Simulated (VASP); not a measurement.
# CdS (F-43m) in VASP: notebook, part 2 of 2

VASP 6.6.1. Earlier steps stand in the parts before.

### 3 Single point, r2SCAN

This run uses another cell than the first one, of 25.39 Å³/atom.

POSCAR reads:

```
CdS
1.0
    0.0000000000      2.9391294595      2.9391294595
    2.9391294595      0.0000000000      2.9391294595
    2.9391294595      2.9391294595      0.0000000000
Cd S
1 1
Direct
    0.0000000000      0.0000000000      0.0000000000
    0.2500000000      0.2500000000      0.2500000000
```

INCAR.step1 reads:

```
  PREC = Accurate
  ENCUT = 550
  ISMEAR = 0
  SIGMA = 0.02
  LREAL = False
  LASPH = True
  NELM = 120
  NBANDS = 16
  GGA = PE
  ALGO = Normal
  EDIFF = 1E-5
  LWAVE = True
  LCHARG = False
  GGA_COMPAT = False
```

INCAR.step2 reads:

```
  PREC = Accurate
  ENCUT = 550
  EDIFF = 1E-6
  ISMEAR = 0
  SIGMA = 0.02
  LREAL = False
  LASPH = True
  NELM = 120
  ALGO = Normal
  ISIF = 2
  LWAVE = False
  LCHARG = False
  METAGGA = R2SCAN
  LMIXTAU = True
  NBANDS = 16
  ISTART = 1
  GGA_COMPAT = False
```

KPOINTS reads:

```
Automatic mesh
0
Gamma
  8 8 8
```

Potentials or basis: VASP PAW PBE potentials, release 64 (Cd, S).

Run with:

```console
$ cat potpaw_PBE.64/Cd/POTCAR potpaw_PBE.64/S/POTCAR > POTCAR
$ cp INCAR.step1 INCAR
$ mpirun -np 1 vasp_std > vasp.out
$ cp INCAR.step2 INCAR
$ mpirun -np 1 vasp_std > vasp.out
```

OUTCAR:

```text
PREC = Accurate
   ENCUT = 550
   EDIFF = 1E-6
   ISMEAR = 0
   LREAL = False
   LASPH = True
   NELM = 120
   ISIF = 2
   METAGGA = R2SCAN
   ISTART = 1

 ion  position               nearest neighbor table
   1  0.000  0.000  0.000-   2 2.55   2 2.55   2 2.55   2 2.55
   2  0.250  0.250  0.250-   1 2.55   1 2.55   1 2.55   1 2.55

  LATTYP: Found a face centered cubic cell.
 ALAT       =     5.8782589190

  Lattice vectors:

 A1 = (   0.0000000000,   2.9391294595,   2.9391294595)
 A2 = (   2.9391294595,   0.0000000000,   2.9391294595)
 A3 = (   2.9391294595,   2.9391294595,   0.0000000000)

Analysis of symmetry for initial positions (statically):
=====================================================================
 Subroutine PRICEL returns:
 Original cell was already a primitive cell.

 Routine SETGRP: Setting up the symmetry group for a
 face centered cubic supercell.

 Subroutine GETGRP returns: Found 24 space group operations
 (whereof 24 operations were pure point group operations)
 out of a pool of 48 trial point group operations.

The static configuration has the point symmetry T_d .

Analysis of symmetry for dynamics (positions and initial velocities):
=====================================================================
 Subroutine PRICEL returns:
 Original cell was already a primitive cell.

 Routine SETGRP: Setting up the symmetry group for a
 face centered cubic supercell.

 Subroutine GETGRP returns: Found 24 space group operations
 (whereof 24 operations were pure point group operations)
 out of a pool of 48 trial point group operations.

The dynamic configuration has the point symmetry T_d .

 Subroutine INISYM returns: Found 24 space group operations
 (whereof 24 operations are pure point group operations),
 and found     1 'primitive' translations

----------------------------------------------------------------------------------------

                                     Primitive cell

  volume of cell :      50.7792

  direct lattice vectors                    reciprocal lattice vectors
     0.000000000  2.939129460  2.939129460    -0.170118400  0.170118400  0.170118400
     2.939129460  0.000000000  2.939129460     0.170118400 -0.170118400  0.170118400
     2.939129460  2.939129460  0.000000000     0.170118400  0.170118400 -0.170118400

  length of vectors
     4.156556743  4.156556743  4.156556743     0.294653711  0.294653711  0.294653711

  position of ions in fractional coordinates (direct lattice)
     0.000000000  0.000000000  0.000000000
     0.250000000  0.250000000  0.250000000

  ion indices of the primitive-cell ions
   primitive index   ion index
                 1           1
                 2           2

----------------------------------------------------------------------------------------

 KPOINTS: Automatic mesh

Automatic generation of k-mesh.
 Grid dimensions read from file:
 generate k-points for:    8    8    8

 Generating k-lattice:

  Cartesian coordinates                     Fractional coordinates (reciprocal lattice)
    -0.021264800  0.021264800  0.021264800     0.125000000  0.000000000  0.000000000
     0.021264800 -0.021264800  0.021264800     0.000000000  0.125000000  0.000000000
     0.021264800  0.021264800 -0.021264800     0.000000000  0.000000000  0.125000000

  Length of vectors
     0.036831714  0.036831714  0.036831714

  Shift w.r.t. Gamma in fractional coordinates (k-lattice)
     0.000000000  0.000000000  0.000000000

 Subroutine IBZKPT returns following result:
 ===========================================

 Found     29 irreducible k-points:

 Following reciprocal coordinates:
            Coordinates               Weight
  0.000000  0.000000  0.000000      1.000000
  0.125000  0.000000  0.000000      8.000000
  0.250000  0.000000  0.000000      8.000000
  0.375000  0.000000  0.000000      8.000000
  0.500000  0.000000  0.000000      4.000000
  0.125000  0.125000  0.000000      6.000000
[... 16 lines left out ...]
  0.500000  0.250000  0.125000     48.000000
 -0.375000  0.250000  0.125000     24.000000
 [... further k-points ...]
   k-points           NKPTS =     29   k-points in BZ     NKDIM =     29   number of bands    NBANDS=     16
   number of dos      NEDOS =    301   number of ions     NIONS =      2
   total plane-waves  NPLWV =  32768
   dimension x,y,z NGX =    32 NGY =   32 NGZ =   32
   dimension x,y,z NGXF=    64 NGYF=   64 NGZF=   64
   ions per type =               1   1
   NGX,Y,Z   is equivalent  to a cutoff of  12.80, 12.80, 12.80 a.u.
   NGXF,Y,Z  is equivalent  to a cutoff of  25.60, 25.60, 25.60 a.u.
 SYSTEM =  unknown system
   PREC   = accura    normal or accurate (medium, high low for compatibility)
   ISTART =      1    job   : 0-new  1-cont  2-samecut
   ICHARG =      0    charge: 1-file 2-atom 10-const
   ISPIN  =      1    spin polarized calculation?
   LNONCOLLINEAR =      F non collinear calculations
   LSORBIT =      F    spin-orbit coupling
   LASPH  =      T    aspherical Exc in radial PAW
   ENCUT  =  550.0 eV  40.42 Ry    6.36 a.u.   7.95  7.95  7.95*2*pi/ulx,y,z
   NELM   =    120;   NELMIN=  2; NELMDL=  0     # of ELM steps
   EDIFF  = 0.1E-05   stopping-criterion for ELM
   LREAL  =      F    real-space projection
   EDIFFG = 0.1E-04   stopping-criterion for IOM
   NSW    =      0    number of steps for IOM
   IBRION =     -1    ionic relax: 0-MD 1-quasi-New 2-CG
   NFREE  =      0    steps in history (QN), initial steepest desc. (CG)
   ISIF   =      2    stress and relaxation
   ISYM   =      2    0-nonsym 1-usesym 2-fastsym
   POTIM  = 0.5000    time-step for ionic-motion
   TEBEG  =    0.0;   TEEND  =   0.0 temperature during run
   PSTRESS=    0.0 pullay stress
   NELECT =      18.0000    total number of electrons
   NUPDOWN=      -1.0000    fix difference up-down
   EMIN   =  10.00;   EMAX   =-10.00  energy-range for DOS
   EFERMI =   0.00;   METHOD = LEGACY
   ISMEAR =     0;   SIGMA  =   0.02  broadening in eV -4-tet -1-fermi 0-gaus
   EFERMI_NEDOS =   21; number of points for ismear=-14 and -15
   IALGO  =     38    algorithm
   IMIX   =      4    mixing-type and parameters
     AMIX     =   0.40;   BMIX     =  1.00
     AMIX_MAG =   1.60;   BMIX_MAG =  1.00
  volume/ion in A,a.u.               =      25.39       171.34
  Fermi-wavevector in a.u.,A,eV,Ry     =   1.158609  2.189454 18.264123  1.342375
  Thomas-Fermi vector in A             =   2.295210
   LORBIT       =      0    0 simple, 1 ext, 2 COOP (PROOUT), +10 PAW based schemes
   METAGGA = R2SCAN    functional components
   LHFCALC =     F    Hartree Fock is set to
   AEXX    =    0.0000 exact exchange contribution
   IVDW    =     0    specifies the selected vdW correction
   LEPSILON=     F    determine dielectric tensor
   LRPA    =     F    only Hartree local field effects (RPA)
 non-spin polarized calculation
 Gauss-broadening in eV      SIGMA  =   0.02
  energy-cutoff  :      550.00
  volume of cell :       50.78
 maximum number of plane-waves:      1524
   NGX = 15   NGY = 15   NGZ = 15

 number of electron      18.0000005 magnetization

 Free energy of the ion-electron system (eV)
  ---------------------------------------------------
  ext. energy  EPLUGINS =         0.00000000
  ---------------------------------------------------
  free energy    TOTEN  =       -29.68593708 eV

  energy without entropy =      -29.68593708  energy(sigma->0) =      -29.68593708

 E-fermi :   0.9477     XC(G=0):  -9.6194

 val. band max:        0.8531618773   @ k =   0.0000   0.0000   0.0000
 cond. band min:       2.3917343276   @ k =   0.0000   0.0000   0.0000
 fundamental gap:      1.5385724503
 Fermi energy:         0.9476614441

 k-point     1 :       0.0000    0.0000    0.0000
  band No.  band energies     occupation
      1     -11.8786      2.00000
      2      -7.0331      2.00000
      3      -7.0331      2.00000
      4      -7.0331      2.00000
      5      -6.5525      2.00000
      6      -6.5525      2.00000
[... 8 lines left out ...]
     15      12.8288      0.00000
     16      12.8288      0.00000

 k-point     2 :       0.1250    0.0000    0.0000
  band No.  band energies     occupation
      1     -11.8191      2.00000
      2      -7.0109      2.00000
      3      -7.0109      2.00000
      4      -6.9760      2.00000
      5      -6.5533      2.00000
      6      -6.5533      2.00000
[... 8 lines left out ...]
     15      12.1992      0.00000
     16      13.2660      0.00000
[... 387 lines left out ...]
      5      -6.5199      2.00000
      6      -6.2678      2.00000
[... 8 lines left out ...]
     15      14.2476      0.00000
     16      14.5214      0.00000

 k-point    24 :      -0.3750    0.2500    0.1250
  band No.  band energies     occupation
      1     -11.4091      2.00000
      2      -6.8657      2.00000
      3      -6.8322      2.00000
      4      -6.5761      2.00000
      5      -6.5267      2.00000
      6      -6.0781      2.00000
[... 8 lines left out ...]
     15      13.6677      0.00000
     16      14.6137      0.00000

 [... further k-points ...]
[... 5 lines left out ...]
  --------------------------------------------------------------------------------------
  -------------------------------------------------------------------------------------
  Total        0.0879149      0.0879149      0.0879149      0.0000000      0.0000000      0.0000000
  in kB        2.7738753      2.7738753      2.7738753      0.0000000      0.0000000      0.0000000
  external PRESSURE =       2.7738753 kB  Pullay stress =       0.0000000 kB

 VOLUME and BASIS-vectors are now :
 -----------------------------------------------------------------------------
  energy-cutoff  :      550.00
  volume of cell :       50.78
      direct lattice vectors                 reciprocal lattice vectors
     0.000000000  2.939129460  2.939129460    -0.170118400  0.170118400  0.170118400
     2.939129460  0.000000000  2.939129460     0.170118400 -0.170118400  0.170118400
     2.939129460  2.939129460  0.000000000     0.170118400  0.170118400 -0.170118400

 POSITION                                       TOTAL-FORCE (eV/Angst)
 -----------------------------------------------------------------------------------
      0.00000      0.00000      0.00000         0.000000      0.000000      0.000000
      1.46956      1.46956      1.46956        -0.000000     -0.000000     -0.000000
 -----------------------------------------------------------------------------------
    total drift:                                0.000000      0.000000      0.000000

  FREE ENERGIE OF THE ION-ELECTRON SYSTEM (eV)
  ---------------------------------------------------
  free  energy   TOTEN  =       -29.6859370819 eV

  energy  without entropy=      -29.6859370819  energy(sigma->0) =      -29.68593708
```

It took 2 min on 1 thread of Intel Xeon 8481C, shared host; peak memory 0.19 GiB.

What came out:

```
Free energy            : -29.6859 eV
Pressure               : 0.3 GPa
Band gap on the k mesh : 1.54 eV
```

Caveat: the PAW data sets were made with another functional, which shifts forces and pressure a little.
